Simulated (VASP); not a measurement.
Input of a VASP 6.6.1 run:

INCAR

```
PREC = Accurate ; ENCUT = 500
EDIFF = 1E-6 ; ISMEAR = 0
SIGMA = 0.1 ; LREAL = F
LASPH = T ; NELM = 120
ALGO = Normal ; ISIF = 2
LWAVE = F ; LCHARG = F
GGA = PE ; IVDW = 13
NBANDS = 12 ; GGA_COMPAT = F
```

File KPOINTS:

```
regular mesh
0
Gamma
  8 8 8
```

POSCAR

```
Ag
1.0
    0.0000000000      2.0300000000      2.0300000000
    2.0300000000      0.0000000000      2.0300000000
    2.0300000000      2.0300000000      0.0000000000
Ag
1
Direct
    0.0000000000      0.0000000000      0.0000000000
```

Potentials or basis: VASP PAW PBE potentials, release 64 (Ag).

Run with:

```bash
$ cat potpaw_PBE.64/Ag/POTCAR > POTCAR
$ mpirun -np 1 vasp_std > vasp.out
```

Problem. Estimate the band gap on the k mesh.

Solution. Zero (an odd number of electrons rules out a gap without spin polarisation).

Problem. Estimate the dispersion energy per atom.

Solution. -0.578 eV.

Problem. Estimate the pressure.

Solution. 2.4 GPa.

The PBE+D4 single point behind this took 6.3 s of wall time on one MPI rank of Intel Xeon 8481C. The host was shared with other jobs, which can slow a run.
